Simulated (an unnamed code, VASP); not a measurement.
**WSe2: VASP beside the unnamed code**

```
W Se
1.0
     3.32099    0.00000    0.00000
    -1.66049    2.87606    0.00000
     0.00000    0.00000   15.04382
W Se
2 4
Direct
  0.66667 0.33333 0.75000
  0.33333 0.66667 0.25000
  0.33333 0.66667 0.86154
  0.66667 0.33333 0.36154
  0.33333 0.66667 0.63846
  0.66667 0.33333 0.13846
```

Alike in both runs: functional PBE; k mesh 12 × 12 × 2; occupations gaussian, width 0.02 eV; no spin polarisation.

The unnamed code relaxed the structure, and its values are those at the end. VASP's run is a single point on that final structure, the one shown.

|  | VASP | unnamed code |
| --- | --- | --- |
| version | VASP 6.6.1 | unnamed code |
| potentials or method | VASP PAW PBE potentials, release 64 (W_sv, Se) | scalar-relativistic, plane waves, PAW |
| plane-wave cutoff (eV) | 520 | 420 |
| valence electrons in the cell | 52 | 92 |

VASP gave:

- gap on the k mesh at the Fermi level (eV): 1.46
- least direct gap on the mesh (eV): 1.52
- pressure (GPa): 0.3
- rms of the force components (eV/Å): 0.021

Problem. Which values does the unnamed code return?

Solution. gap on the k mesh at the Fermi level (eV): 1.46; least direct gap on the mesh (eV): 1.52; pressure (GPa): 0.0; rms of the force components (eV/Å): 0.001.

VASP's potentials hold 52 valence electrons a cell and the unnamed code's 92, so a difference there can come from the potentials and not from the codes.

Spin-orbit coupling is off throughout.

Cost of the runs:

- unnamed code: 73 s of wall time on 1 thread of an Intel Xeon 6975P-C (Granite Rapids), started by `dft run input.yaml --threads 1 --pin off --max-ram 2560MiB --backend cpu --events-out ev --progress --plain --runs-dir out`.

Each time is that of a single run on a host shared with other jobs, which can slow it. The unnamed code's time covers its whole relaxation, of 9 steps. The unnamed code was a development build.
